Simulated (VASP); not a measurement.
The system is CdS.

```
Cd S
1.0
     0.00000    2.75324    2.75324
     2.75324    0.00000    2.75324
     2.75324    2.75324    0.00000
Cd S
1 1
Direct
  0.00000 0.00000 0.00000
  0.50000 0.50000 0.50000
```

| Quantity | Value |
| --- | --- |
| Program | VASP 6.6.1 |
| Task | relaxation of cell and atoms |
| Functional | PBEsol |
| Dispersion | D3(BJ) |
| Potentials or basis | VASP PAW PBE potentials, release 64 (Cd_sv_GW, S) |
| Cutoff | 540 eV |
| k mesh | 8 × 8 × 8 |
| Occupations | fermi-dirac, width 0.05 eV |
| Spin | no spin polarisation |

At the start: pressure -8.0 GPa; volume 20.87 Å³/atom.

Question: How do energy, volume and symmetry change on relaxing?

Answer: Over 3 steps the energy falls by 54.8 meV/atom and the volume is 18.88 Å³/atom (-9.6 %); space group Fm-3m (No. 225, to 0.05 Å).

Step by step:
```
step  energy change (eV)  largest force (eV/Å)  pressure (GPa)  volume (Å³)
   1              0.0000                0.0000           -7.99        41.74
   2             -0.0739                0.0000            6.05        35.76
   3             -0.1095                0.0000           -0.02        37.75
```

Final structure:
```xyz
2
Lattice="0.0000 2.6626 2.6626 2.6626 0.0000 2.6626 2.6626 2.6626 0.0000" Properties=species:S:1:pos:R:3 pbc="T T T"
Cd    0.0000    0.0000    0.0000
S     2.6626    2.6626    2.6626
```

Caveat: the PAW data sets were made with another functional, which shifts forces and pressure a little; pairwise dispersion overbinds metals, which lowers pressure and volume.

The PBEsol+D3(BJ) cell relaxation behind this (2 atoms in its input) took 44 s (wall time) on one MPI rank of Intel Xeon 6975P-C (Granite Rapids). Launch command: `mpirun -np 1 vasp_std > vasp.out`. The host was shared, so the time is rough.
